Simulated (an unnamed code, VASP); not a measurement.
PtSO in VASP and in the unnamed code

```xyz
3
Lattice="3.3419 0.0000 0.0000 -1.6710 2.8942 0.0000 0.0000 0.0000 29.5034" Properties=species:S:1:pos:R:3 pbc="T T T"
Pt    0.0000    1.9295    8.9783
O     1.6710    0.9647   10.2058
S     1.6710    0.9647    7.8159
```

Alike in both runs: task single point; functional PBE; k mesh 12 × 12 × 1; occupations fermi-dirac, width 0.02 eV; no spin polarisation.

|  | VASP | unnamed code |
| --- | --- | --- |
| version | VASP 6.6.1 | unnamed code |
| potentials or method | VASP PAW PBE potentials, release 64 (Pt, O, S) | plane waves, PAW |
| plane-wave cutoff (eV) | 520 | 420 |
| valence electrons in the cell | 22 | 30 |

```csv
,VASP,unnamed code,unnamed code less VASP
rms of the force components (eV/Å),0.129,0.138,+0.0091
```

Atom by atom the forces differ by 0.016 eV/Å (rms over components). VASP's potentials hold 22 valence electrons a cell and the unnamed code's 30, so a difference there can come from the potentials and not from the codes. The unnamed code's warnings: xc potential rough in thin density.

Neither program's run includes spin-orbit coupling.

How long it took:

- unnamed code: 7.3 s of wall time on 2 threads of an AMD EPYC 7R13 (Zen 3), started by `dft run input.yaml --threads 2 --pin off --max-ram 20275MiB --backend cpu --events-out ev --progress --plain --runs-dir out`.

Each time is that of a single run on a shared host, so it is rough. A run may also have computed things that aren't shown. The unnamed code was a development build.
